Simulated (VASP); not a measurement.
# Pr2F3 (P4/mmm) in VASP: single point with PBE

Aim: the single point of Pr2F3 with PBE.

Program: VASP 6.6.1. These are calculated values, not measurements. Logs are shortened: lines on timing, memory, paths and dates and some standing lists are left out, and cuts for length are marked.

### Step 1. The cell of the first run

The structure is tetragonal, space group P4/mmm (No. 123). Conventional cell: a = 3.391 Å, b = 3.391 Å, c = 7.783 Å, α = 90.00°, β = 90.00°, γ = 90.00°. Within 3.5 Å of Pr (site symmetry 4mm) lie 8 F at 2.52 to 2.96 Å and 5 Pr at 3.39 to 3.46 Å. F (site symmetry 4mm) has 6 F at 2.52 to 3.39 Å and 4 Pr at 2.52 Å within 3.4 Å. F (site symmetry 4/mmm) has 6 F at 2.52 to 3.39 Å and 8 Pr at 2.96 Å within 3.4 Å.

### Step 2. Single point, PBE

File POSCAR:

```
Pr2F3
1.0
    3.3913182799      0.0000000000      0.0000000000
    0.0000000000      3.3913182799      0.0000000000
    0.0000000000      0.0000000000      7.7834394133
Pr F
2 3
Direct
    0.5000000000      0.5000000000      0.2223417641
    0.5000000000      0.5000000000      0.7776582359
    0.0000000000      0.0000000000      0.3238960288
    0.0000000000      0.0000000000      0.6761039712
    0.0000000000      0.0000000000      0.0000000000
```

File INCAR.step1:

```
SYSTEM = Pr2F3
  PREC = Accurate
  ENCUT = 520
  EDIFF = 1E-6
  ISMEAR = 0
  SIGMA = 0.1
  LREAL = .False.
  LASPH = .True.
  NELM = 200
  ALGO = Normal
  ISIF = 2
  LWAVE = .False.
  LCHARG = .True.
  LMAXMIX = 6
  GGA = PE
  NBANDS = 30
  GGA_COMPAT = .False.
  NEDOS = 2001
  LORBIT = 11
```

File KPOINTS.step1:

```
Automatic mesh
0
Gamma
  12 12 6
  0 0 0
```

File INCAR.step2:

```
SYSTEM = Pr2F3
  PREC = Accurate
  ENCUT = 520
  EDIFF = 1E-6
  ISMEAR = -5
  SIGMA = 0.1
  LREAL = .False.
  LASPH = .True.
  NELM = 200
  ALGO = Normal
  ISIF = 2
  LWAVE = .False.
  LCHARG = .False.
  LMAXMIX = 6
  GGA = PE
  LORBIT = 11
  NEDOS = 2001
  ICHARG = 11
  GGA_COMPAT = .False.
```

File KPOINTS.step2:

```
Automatic mesh
0
Gamma
  18 18 9
  0 0 0
```

Potentials or basis: VASP PAW PBE potentials, release 64 (Pr_3, F), 4f in core.

Run with:

```
$ cat potpaw_PBE.64/Pr_3/POTCAR potpaw_PBE.64/F/POTCAR > POTCAR
$ cp INCAR.step1 INCAR
$ cp KPOINTS.step1 KPOINTS
$ mpirun -np 1 vasp_std > vasp.out
$ cp INCAR.step2 INCAR
$ cp KPOINTS.step2 KPOINTS
$ mpirun -np 1 vasp_std > vasp.out
```

OUTCAR:

```text
SYSTEM = Pr2F3
   PREC = Accurate
   ENCUT = 520
   EDIFF = 1E-6
   ISMEAR = -5
   LREAL = .False.
   LASPH = .True.
   NELM = 200
   ISIF = 2
   GGA = PE
   LORBIT = 11
   ICHARG = 11

 ion  position               nearest neighbor table
   1  0.500  0.500  0.222-   3 2.52   3 2.52   3 2.52   3 2.52   2 3.46
   2  0.500  0.500  0.778-   4 2.52   4 2.52   4 2.52   4 2.52   1 3.46
   3  0.000  0.000  0.324-   1 2.52   1 2.52   1 2.52   1 2.52
   4  0.000  0.000  0.676-   2 2.52   2 2.52   2 2.52   2 2.52
   5  0.000  0.000  0.000-

  LATTYP: Found a simple tetragonal cell.
 ALAT       =     3.3913182799
 C/A-ratio  =     2.2951073214

  Lattice vectors:

 A1 = (   3.3913182799,   0.0000000000,   0.0000000000)
 A2 = (   0.0000000000,   3.3913182799,   0.0000000000)
 A3 = (   0.0000000000,   0.0000000000,   7.7834394133)

Analysis of symmetry for initial positions (statically):
=====================================================================
 Subroutine PRICEL returns:
 Original cell was already a primitive cell.

 Routine SETGRP: Setting up the symmetry group for a
 simple tetragonal supercell.

 Subroutine GETGRP returns: Found 16 space group operations
 (whereof 16 operations were pure point group operations)
 out of a pool of 16 trial point group operations.

The static configuration has the point symmetry D_4h.

Analysis of symmetry for dynamics (positions and initial velocities):
=====================================================================
 Subroutine PRICEL returns:
 Original cell was already a primitive cell.

 Routine SETGRP: Setting up the symmetry group for a
 simple tetragonal supercell.

 Subroutine GETGRP returns: Found 16 space group operations
 (whereof 16 operations were pure point group operations)
 out of a pool of 16 trial point group operations.

The dynamic configuration has the point symmetry D_4h.

 Subroutine INISYM returns: Found 16 space group operations
 (whereof 16 operations are pure point group operations),
 and found     1 'primitive' translations

----------------------------------------------------------------------------------------

                                     Primitive cell

  volume of cell :      89.5176

  direct lattice vectors                    reciprocal lattice vectors
     3.391318280  0.000000000  0.000000000     0.294870583  0.000000000  0.000000000
     0.000000000  3.391318280  0.000000000     0.000000000  0.294870583  0.000000000
     0.000000000  0.000000000  7.783439413     0.000000000  0.000000000  0.128477906

  length of vectors
     3.391318280  3.391318280  7.783439413     0.294870583  0.294870583  0.128477906

  position of ions in fractional coordinates (direct lattice)
     0.500000000  0.500000000  0.222341764
     0.500000000  0.500000000  0.777658236
     0.000000000  0.000000000  0.323896029
     0.000000000  0.000000000  0.676103971
     0.000000000  0.000000000  0.000000000

  ion indices of the primitive-cell ions
   primitive index   ion index
                 1           1
                 2           2
                 3           3
                 4           4
                 5           5

----------------------------------------------------------------------------------------

 KPOINTS: Automatic mesh

Automatic generation of k-mesh.
 Grid dimensions read from file:
 generate k-points for:   18   18    9

 Generating k-lattice:

  Cartesian coordinates                     Fractional coordinates (reciprocal lattice)
     0.016381699  0.000000000  0.000000000     0.055555556  0.000000000  0.000000000
     0.000000000  0.016381699  0.000000000     0.000000000  0.055555556  0.000000000
     0.000000000  0.000000000  0.014275323     0.000000000  0.000000000  0.111111111

  Length of vectors
     0.016381699  0.016381699  0.014275323

  Shift w.r.t. Gamma in fractional coordinates (k-lattice)
     0.000000000  0.000000000  0.000000000

 TETIRR: Found   4383 inequivalent tetrahedra from    17496

 Subroutine IBZKPT returns following result:
 ===========================================

 Found    275 irreducible k-points:

 Following reciprocal coordinates:
            Coordinates               Weight
  0.000000  0.000000  0.000000      1.000000
  0.055556  0.000000  0.000000      4.000000
  0.111111  0.000000  0.000000      4.000000
  0.166667  0.000000  0.000000      4.000000
  0.222222  0.000000  0.000000      4.000000
  0.277778  0.000000  0.000000      4.000000
[... 16 lines left out ...]
  0.277778  0.111111  0.000000      8.000000
  0.333333  0.111111  0.000000      8.000000
 [... further k-points ...]
   k-points           NKPTS =    275   k-points in BZ     NKDIM =    275   number of bands    NBANDS=     25
   number of dos      NEDOS =   2001   number of ions     NIONS =      5
   total plane-waves  NPLWV =  47040
   dimension x,y,z NGX =    28 NGY =   28 NGZ =   60
   dimension x,y,z NGXF=    56 NGYF=   56 NGZF=  120
   ions per type =               2   3
   NGX,Y,Z   is equivalent  to a cutoff of  13.73, 13.73, 12.82 a.u.
   NGXF,Y,Z  is equivalent  to a cutoff of  27.45, 27.45, 25.63 a.u.
 SYSTEM =  Pr2F3
   PREC   = accura    normal or accurate (medium, high low for compatibility)
   ISTART =      0    job   : 0-new  1-cont  2-samecut
   ICHARG =     11    charge: 1-file 2-atom 10-const
   ISPIN  =      1    spin polarized calculation?
   LNONCOLLINEAR =      F non collinear calculations
   LSORBIT =      F    spin-orbit coupling
   LASPH  =      T    aspherical Exc in radial PAW
   ENCUT  =  520.0 eV  38.22 Ry    6.18 a.u.   6.31  6.31 14.47*2*pi/ulx,y,z
   NELM   =    200;   NELMIN=  2; NELMDL=  0     # of ELM steps
   EDIFF  = 0.1E-05   stopping-criterion for ELM
   LREAL  =      F    real-space projection
   EDIFFG = 0.1E-04   stopping-criterion for IOM
   NSW    =      0    number of steps for IOM
   IBRION =     -1    ionic relax: 0-MD 1-quasi-New 2-CG
   NFREE  =      0    steps in history (QN), initial steepest desc. (CG)
   ISIF   =      2    stress and relaxation
   ISYM   =      2    0-nonsym 1-usesym 2-fastsym
   POTIM  = 0.5000    time-step for ionic-motion
   TEBEG  =    0.0;   TEEND  =   0.0 temperature during run
   PSTRESS=    0.0 pullay stress
   NELECT =      43.0000    total number of electrons
   NUPDOWN=      -1.0000    fix difference up-down
   EMIN   =  10.00;   EMAX   =-10.00  energy-range for DOS
   EFERMI =   0.00;   METHOD = LEGACY
   ISMEAR =    -5;   SIGMA  =   0.10  broadening in eV -4-tet -1-fermi 0-gaus
   EFERMI_NEDOS =   21; number of points for ismear=-14 and -15
   IALGO  =     38    algorithm
   IMIX   =      4    mixing-type and parameters
     AMIX     =   0.40;   BMIX     =  1.00
     AMIX_MAG =   1.60;   BMIX_MAG =  1.00
  volume/ion in A,a.u.               =      17.90       120.82
  Fermi-wavevector in a.u.,A,eV,Ry     =   1.282118  2.422852 22.365629  1.643827
  Thomas-Fermi vector in A             =   2.414448
   LORBIT       =     11    0 simple, 1 ext, 2 COOP (PROOUT), +10 PAW based schemes
   GGA     = PE    functional components
   LHFCALC =     F    Hartree Fock is set to
   AEXX    =    0.0000 exact exchange contribution
   IVDW    =     0    specifies the selected vdW correction
   LEPSILON=     F    determine dielectric tensor
   LRPA    =     F    only Hartree local field effects (RPA)
 non-spin polarized calculation
 Fermi weights with tetrahedron method with Bloechl corrections
  energy-cutoff  :      520.00
  volume of cell :       89.52
 maximum number of plane-waves:      2435
 NGX is ok and might be reduce to    28

 number of electron      42.9999987 magnetization

 Free energy of the ion-electron system (eV)
  ---------------------------------------------------
  ext. energy  EPLUGINS =         0.00000000
  ---------------------------------------------------
  free energy    TOTEN  =       -27.73658873 eV

  energy without entropy =      -27.73658873  energy(sigma->0) =      -27.73658873

 E-fermi :   5.1118     XC(G=0): -10.0280

 val. band max:        5.1494419866   @ k =   0.3333   0.0556   0.2222
 cond. band min:       5.1029530708   @ k =   0.4444   0.1667   0.2222
 fundamental gap:     -0.0464889158
 Fermi energy:         5.1117595362

 k-point     1 :       0.0000    0.0000    0.0000
  band No.  band energies     occupation
      1     -32.6311      2.00000
      2     -32.5747      2.00000
      3     -20.9810      2.00000
      4     -20.8487      2.00000
      5     -20.1850      2.00000
      6     -14.5696      2.00000
[... 17 lines left out ...]
     24       5.6611      0.00000
     25       6.6950      0.00000

 k-point     2 :       0.0556    0.0000    0.0000
  band No.  band energies     occupation
      1     -32.6264      2.00000
      2     -32.5702      2.00000
      3     -20.9892      2.00000
      4     -20.8564      2.00000
      5     -20.1825      2.00000
      6     -14.5764      2.00000
[... 17 lines left out ...]
     24       5.7241      0.00000
     25       6.7783      0.00000

 k-point     3 :       0.1111    0.0000    0.0000
  band No.  band energies     occupation
      1     -32.6130      2.00000
      2     -32.5571      2.00000
      3     -21.0133      2.00000
      4     -20.8786      2.00000
      5     -20.1749      2.00000
      6     -14.5956      2.00000
[... 17 lines left out ...]
     24       5.9220      0.00000
     25       6.9958      0.00000

 k-point     4 :       0.1667    0.0000    0.0000
  band No.  band energies     occupation
      1     -32.5923      2.00000
      2     -32.5370      2.00000
      3     -21.0515      2.00000
      4     -20.9134      2.00000
      5     -20.1624      2.00000
      6     -14.6241      2.00000
[... 17 lines left out ...]
     24       6.2707      0.00000
     25       6.5375      0.00000

 k-point     5 :       0.2222    0.0000    0.0000
  band No.  band energies     occupation
      1     -32.5667      2.00000
      2     -32.5122      2.00000
      3     -21.1000      2.00000
      4     -20.9575      2.00000
      5     -20.1462      2.00000
      6     -14.6566      2.00000
[... 17 lines left out ...]
     24       5.9931      0.00000
     25       6.8828      0.00000

 k-point     6 :       0.2778    0.0000    0.0000
  band No.  band energies     occupation
      1     -32.5392      2.00000
      2     -32.4854      2.00000
      3     -21.1538      2.00000
      4     -21.0059      2.00000
      5     -20.1278      2.00000
      6     -14.6865      2.00000
[... 17 lines left out ...]
     24       5.5138      0.00000
     25       7.5806      0.00000
[... 393 lines left out ...]
 k-point    21 :       0.1667    0.1111    0.0000
  band No.  band energies     occupation
      1     -32.5750      2.00000
      2     -32.5201      2.00000
      3     -21.0678      2.00000
      4     -20.9282      2.00000
      5     -20.1517      2.00000
      6     -14.6252      2.00000
[... 17 lines left out ...]
     24       6.3234      0.00000
     25       6.5700      0.00000

 k-point    22 :       0.2222    0.1111    0.0000
  band No.  band energies     occupation
      1     -32.5499      2.00000
      2     -32.4957      2.00000
      3     -21.1059      2.00000
      4     -20.9623      2.00000
      5     -20.1356      2.00000
      6     -14.6493      2.00000
[... 17 lines left out ...]
     24       5.9599      0.00000
     25       7.0796      0.00000

 k-point    23 :       0.2778    0.1111    0.0000
  band No.  band energies     occupation
      1     -32.5230      2.00000
      2     -32.4695      2.00000
      3     -21.1486      2.00000
      4     -21.0004      2.00000
      5     -20.1176      2.00000
      6     -14.6764      2.00000
[... 17 lines left out ...]
     24       5.5653      0.00000
     25       7.4584      0.00000

 k-point    24 :       0.3333    0.1111    0.0000
  band No.  band energies     occupation
      1     -32.4974      2.00000
      2     -32.4447      2.00000
      3     -21.1906      2.00000
      4     -21.0379      2.00000
      5     -20.1002      2.00000
      6     -14.6987      2.00000
[... 17 lines left out ...]
     24       5.5232      0.00000
     25       7.3730      0.00000

 [... further k-points ...]

------------------------ aborting loop because EDIFF is reached ----------------------------------------

  FORCE on cell =-STRESS in cart. coord.  units (eV):
  Direction    XX          YY          ZZ          XY          YZ          ZX
  --------------------------------------------------------------------------------------
  -------------------------------------------------------------------------------------
  Total       -0.2075477     -0.2075477      0.3503481      0.0000000     -0.0000000     -0.0000000
  in kB       -3.7146666     -3.7146666      6.2704930      0.0000000     -0.0000000     -0.0000000
  external PRESSURE =      -0.3862801 kB  Pullay stress =       0.0000000 kB

 VOLUME and BASIS-vectors are now :
 -----------------------------------------------------------------------------
  energy-cutoff  :      520.00
  volume of cell :       89.52
      direct lattice vectors                 reciprocal lattice vectors
     3.391318280  0.000000000  0.000000000     0.294870583  0.000000000  0.000000000
     0.000000000  3.391318280  0.000000000     0.000000000  0.294870583  0.000000000
     0.000000000  0.000000000  7.783439413     0.000000000  0.000000000  0.128477906

 POSITION                                       TOTAL-FORCE (eV/Angst)
 -----------------------------------------------------------------------------------
      1.69566      1.69566      1.73058         0.000000      0.000000      0.004978
      1.69566      1.69566      6.05286         0.000000      0.000000     -0.004978
      0.00000      0.00000      2.52103        -0.000000     -0.000000      0.003755
      0.00000      0.00000      5.26241         0.000000     -0.000000     -0.003755
      0.00000      0.00000      0.00000         0.000000      0.000000     -0.000000
 -----------------------------------------------------------------------------------
    total drift:                               -0.000000      0.000000      0.000000

  FREE ENERGIE OF THE ION-ELECTRON SYSTEM (eV)
  ---------------------------------------------------
  free  energy   TOTEN  =       -27.7365887310 eV

  energy  without entropy=      -27.7365887310  energy(sigma->0) =      -27.73658873

 total charge

# of ion       s       p       d       tot
------------------------------------------
    1        2.047   5.743   0.996   8.787
    2        2.047   5.743   0.996   8.787
    3        1.739   4.347   0.000   6.085
    4        1.739   4.347   0.000   6.085
    5        1.748   4.287   0.000   6.035
--------------------------------------------------
tot          9.320  24.467   1.992  35.779
```

It took 8.4 min on 1 thread of Intel Xeon Platinum 8375C at 2.90GHz (Ice Lake), shared host; peak memory 0.58 GiB.

What came out:

| Property | Result |
| --- | --- |
| Valence electrons inside the program's atomic spheres | Pr 8.79; F 6.08, 6.04 (each value once) |

Levels at points of the mesh, in eV from the Fermi level:
| k point | band 19 | band 20 | band 21 | band 22 | band 23 | band 24 |
| --- | --- | --- | --- | --- | --- | --- |
| (0.00, 0.00, 0.00) | -6.65 | -5.79 | -2.18 | -1.79 | -1.40 | 0.55 |
| (0.50, 0.00, 0.00) | -6.54 | -5.74 | -0.84 | -0.62 | 0.38 | 0.87 |
| (0.50, 0.50, 0.00) | -7.14 | -5.68 | -0.09 | 1.25 | 1.25 | 1.64 |

Caveat: spin-orbit coupling is left out, which moves the levels of the heavy elements; the 4f electrons are frozen in the core, so they carry no moment and show no levels; an odd number of electrons without spin polarisation forces a metal; a magnetic or distorted state may lie lower; the run has no spin polarisation.
